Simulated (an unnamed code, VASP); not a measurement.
**One calculation of FeCo3, two programs**

Contents of INCAR:

```
ALGO     = All            # electronic algorithm
EDIFF    = 1E-6           # SCF threshold, eV
ENCUT    = 540            # plane-wave cutoff, eV
GGA      = PS             # functional
GGA_COMPAT= F            
ISEARCH  = 1            
ISIF     = 2              # what is computed and relaxed
ISMEAR   = 0              # smearing method
ISPIN    = 2              # spin polarisation
KPAR     = 2            
LASPH    = T              # aspherical terms in the spheres
LCHARG   = T              # write CHGCAR
LMAXMIX  = 4              # l up to which the mixer works
LORBIT   = 11             # projections on sites
LREAL    = F              # projectors in reciprocal space
LVHAR    = T            
LWAVE    = F              # write WAVECAR
MAGMOM   = 2.85 1.83 1.83 1.83 # initial moments
NBANDS   = 30             # bands
NELM     = 300            # most SCF steps
PREC     = Accurate       # precision mode
SIGMA    = 0.1            # smearing width, eV
```

Contents of KPOINTS:

```
k-points
0
Gamma
  2 2 2
```

The input POSCAR:

```
FeCo3
1.0
    3.5357026200      0.0000000000      0.0000000000
    0.0000000000      3.5357026200      0.0000000000
    0.0000000000      0.0000000000      3.5357026200
Fe Co
1 3
Direct
    0.0000000000      0.0000000000      0.0000000000
    0.5000000000      0.5000000000      0.0000000000
    0.5000000000      0.0000000000      0.5000000000
    0.0000000000      0.5000000000      0.5000000000
```

Input for the unnamed code:

```yaml
crystal:
  lattice:
    - [3.53570262, 0.0, 0.0]
    - [0.0, 3.53570262, 0.0]
    - [0.0, 0.0, 3.53570262]
  atoms:
    - { symbol: Fe, position: [0.0, 0.0, 0.0], spin: 2.85 }
    - { symbol: Co, position: [0.5, 0.5, 0.0], spin: 1.83 }
    - { symbol: Co, position: [0.5, 0.0, 0.5], spin: 1.83 }
    - { symbol: Co, position: [0.0, 0.5, 0.5], spin: 1.83 }
basis:
  ecutwfc: 420
kpoints:
  mp_grid: { grid: [2, 2, 2] }
hamiltonian:
  xc: pbesol
scf:
  occupations: { method: gaussian, width: 0.1 }
output:
  forces: true
  stress: true
  eigenvalues: true
  populations: true
magnetization:
  spin_polarized: true
```

Alike in both runs: task single point; functional PBEsol; k mesh 2 × 2 × 2; occupations gaussian, width 0.1 eV; collinear spin.

|  | VASP | unnamed code |
| --- | --- | --- |
| version | VASP 6.6.1 | unnamed code |
| potentials or method | VASP PAW PBE potentials, release 64 (Fe, Co) | scalar-relativistic, plane waves, PAW |
| plane-wave cutoff (eV) | 540 | 420 |
| valence electrons in the cell | 35 | 67 |

```tsv
	VASP	unnamed code	unnamed code less VASP
gap on the k mesh at the Fermi level (eV)	none	none	-
pressure (GPa)	-6.8	-6.2	+0.58
net moment per atom (μB)	1.94	1.94	+0.002
size of the moment on the site where the two differ most (μB)	1.64	1.71	+0.062
```

VASP's potentials were made for PBE, not for PBEsol. Site moments also hang on the region over which each program counts them. A gap of «none» marks a metal or a gap that the smearing closes. The functional is the same, so the differences come from potentials, cutoffs and numerics. VASP's potentials hold 35 valence electrons a cell and the unnamed code's 67, so a difference there can come from the potentials and not from the codes. The unnamed code's warnings: stability check not made.

The k mesh is coarse, so the values compare programs but aren't converged.

How long it took:

|  | unnamed code | VASP |
| --- | --- | --- |
| wall time | 2.4 s | not given |
| run on | 1 thread | 4 cores (one MPI rank each) |
| processor | Intel Xeon 6975P-C (Granite Rapids) | Intel Xeon Platinum 8259CL (Skylake/Cascade Lake) |
| launch command | `dft run input.yaml --threads 1 --pin off --max-ram 2560MiB --backend cpu --events-out ev --progress --plain --runs-dir out` | `mpirun -np 4 vasp_std > vasp.out` |

Each run was timed once on a shared host, so it is rough. A time includes anything else that the run computed. The unnamed code was a development build.
